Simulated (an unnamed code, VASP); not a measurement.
## Two plane-wave programs on BeS

```xyz
16
Lattice="6.2672 0.0000 0.0000 0.0000 6.2672 0.0000 0.0000 0.0000 5.4735" Properties=species:S:1:pos:R:3 pbc="T T T"
Be    4.0171    5.3837    5.0953
Be    4.0171    0.8835    2.3586
Be    2.2501    5.3837    2.3586
Be    2.2501    0.8835    5.0953
Be    0.8835    2.2501    3.1149
Be    5.3837    4.0171    3.1149
Be    0.8835    4.0171    0.3782
Be    5.3837    2.2501    0.3782
S     4.0171    5.3837    3.1149
S     2.2501    0.8835    3.1149
S     4.0171    0.8835    0.3782
S     2.2501    5.3837    0.3782
S     0.8835    2.2501    5.0953
S     0.8835    4.0171    2.3586
S     5.3837    2.2501    2.3586
S     5.3837    4.0171    5.0953
```

Alike in both runs: task relaxation of cell and atoms; functional PBE; k mesh 4 × 4 × 4; occupations gaussian, width 0.1 eV; no spin polarisation.

```csv
,VASP,unnamed code
version,VASP 6.6.1,unnamed code
potentials or method,"VASP PAW PBE potentials, release 64 (Be, S), cutoff 600 eV","scalar-relativistic, plane waves, PAW"
valence electrons in the cell,64,64
```

The unnamed code gave:

```
gap on the k mesh at the Fermi level, each at its own relaxed structure (eV) : 3.59
relaxed volume (Å³/atom)                                                     : 17.00
relaxed cell length with the largest relative difference (Å)                 : 5.720
```

Task: Which values does VASP return?

Result: gap on the k mesh at the Fermi level, each at its own relaxed structure (eV): 3.61; relaxed volume (Å³/atom): 17.04; relaxed cell length with the largest relative difference (Å): 5.732.

Noted on VASP's run: the volume moved by over 15 %.

Time and hardware:

|  | VASP | unnamed code |
| --- | --- | --- |
| wall time | not given | 134 s |
| run on | 1 core | 1 thread |
| processor | Intel Xeon 6975P-C (Granite Rapids) | Arm Neoverse V1 |
| launch command | `mpirun -np 1 vasp_std > vasp.out` | `dft run input.yaml --threads 1 --pin off --max-ram 2560MiB --backend cpu --events-out ev --progress --plain --runs-dir out` |

Each time is that of a single run on a shared host, so it is rough. The unnamed code's time covers its whole relaxation, of 8 steps. The unnamed code was a development build.
